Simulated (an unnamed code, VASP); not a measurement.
# One calculation of Rb2VF6, two programs

INCAR

```
SYSTEM = Rb2VF6
  ALGO = Normal
  EDIFF = 1E-6
  ENCUT = 600
  GGA = CA
  GGA_COMPAT = .FALSE.
  ISIF = 2
  ISMEAR = -1
  LASPH = .TRUE.
  LCHARG = .FALSE.
  LREAL = .FALSE.
  LWAVE = .FALSE.
  NBANDS = 46
  NELM = 120
  PREC = Accurate
  SIGMA = 0.025
```

The input KPOINTS:

```
k-points
0
G
  4 4 4
  0 0 0
```

The input POSCAR:

```
Rb2VF6
1.0
    0.0000000000      4.3282486700      4.3282486700
    4.3282486700      0.0000000000      4.3282486700
    4.3282486700      4.3282486700      0.0000000000
V Rb F
1 2 6
Direct
    0.0000000000      0.0000000000      0.0000000000
    0.2500000000      0.2500000000      0.2500000000
    0.7500000000      0.7500000000      0.7500000000
    0.7980000000      0.2020000000      0.2020000000
    0.2020000000      0.7980000000      0.2020000000
    0.2020000000      0.7980000000      0.7980000000
    0.7980000000      0.2020000000      0.7980000000
    0.2020000000      0.2020000000      0.7980000000
    0.7980000000      0.7980000000      0.2020000000
```

Input for the unnamed code:

```yaml
crystal:
  lattice:
    - [0.0, 4.32824867, 4.32824867]
    - [4.32824867, 0.0, 4.32824867]
    - [4.32824867, 4.32824867, 0.0]
  atoms:
    - { symbol: V, position: [0.0, 0.0, 0.0] }
    - { symbol: Rb, position: [0.25, 0.25, 0.25] }
    - { symbol: Rb, position: [0.75, 0.75, 0.75] }
    - { symbol: F, position: [0.798, 0.202, 0.202] }
    - { symbol: F, position: [0.202, 0.798, 0.202] }
    - { symbol: F, position: [0.202, 0.798, 0.798] }
    - { symbol: F, position: [0.798, 0.202, 0.798] }
    - { symbol: F, position: [0.202, 0.202, 0.798] }
    - { symbol: F, position: [0.798, 0.798, 0.202] }
  symmetry: { tolerance: 0.0003 }
kpoints:
  mp_grid: { grid: [4, 4, 4], shift: [0, 0, 0] }
magnetization:
  spin_polarized: false
scf:
  occupations: { method: fermi_dirac, width: 0.025 }
hamiltonian:
  pseudopotentials: { kind: paw }
  xc: lda
basis:
  ecutwfc: 420
output:
  forces: true
  stress: true
  eigenvalues: true
```

Alike in both runs: task single point; functional LDA; k mesh 4 × 4 × 4; occupations fermi-dirac, width 0.025 eV; no spin polarisation.

|  | VASP | unnamed code |
| --- | --- | --- |
| version | VASP 6.6.1 | unnamed code |
| potentials or method | VASP PAW LDA potentials, release 64 (V_sv, Rb_sv, F) | PAW plane waves |
| plane-wave cutoff (eV) | 600 | 420 |
| valence electrons in the cell | 73 | 73 |

|  | VASP | unnamed code | unnamed code less VASP |
| --- | --- | --- | --- |
| gap on the k mesh at the Fermi level (eV) | none | none | - |
| pressure (GPa) | 6.7 | 6.0 | -0.70 |
| rms of the force components (eV/Å) | 1.352 | 1.223 | -0.1284 |

LDA's correlation is that of Perdew and Zunger in VASP and of Perdew and Wang (1992) in the unnamed code. Atom by atom the forces differ by 0.128 eV/Å (rms over components). A gap of «none» marks a metal or a gap that the smearing closes.
